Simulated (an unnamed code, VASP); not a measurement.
**Two plane-wave programs on Sc3Cu**

```
Sc Cu
1.0
    -1.99552    1.99552    4.45753
     1.99552   -1.99552    4.45753
     1.99552    1.99552   -4.45753
Sc Cu
3 1
Cartesian
  0.0000 0.0000 4.4575
  1.9955 0.0000 2.2288
  0.0000 1.9955 2.2288
  0.0000 0.0000 0.0000
```

Alike in both runs: task single point; functional PBE; k mesh 6 × 6 × 6; occupations gaussian, width 0.1 eV; no spin polarisation.

|  | VASP | unnamed code |
| --- | --- | --- |
| version | VASP 6.6.1 | unnamed code |
| potentials or method | VASP PAW PBE potentials, release 64 (Sc_sv, Cu) | scalar-relativistic, plane waves, PAW |
| plane-wave cutoff (eV) | 520 | 420 |
| valence electrons in the cell | 44 | 52 |

|  | VASP | unnamed code | unnamed code less VASP |
| --- | --- | --- | --- |
| gap on the k mesh at the Fermi level (eV) | none | none | - |
| pressure (GPa) | 12.2 | 11.9 | -0.31 |
| traceless stress, the component that is largest in VASP (GPa) | -0.11 | -0.14 | -0.032 |

A gap of «none» marks a metal or a gap that the smearing closes. VASP's potentials hold 44 valence electrons a cell and the unnamed code's 52, so a difference there can come from the potentials and not from the codes.

The k mesh is coarse, so the values compare programs but aren't converged.

Run times:

|  | VASP | unnamed code |
| --- | --- | --- |
| wall time | not given | 5.2 s |
| run on | 1 core | 1 thread |
| processor | Intel Xeon 6975P-C (Granite Rapids) | Intel Xeon Platinum 8259CL (Skylake/Cascade Lake) |
| launch command | `mpirun -np 1 vasp_std > vasp.out` | `dft run input.yaml --threads 1 --pin off --max-ram 2560MiB --backend cpu --events-out ev --progress --plain --runs-dir out` |

Each run was timed once on a shared host, so it is rough. A run may also have computed things that aren't shown. The unnamed code was a development build. These times show the scale of the cost.
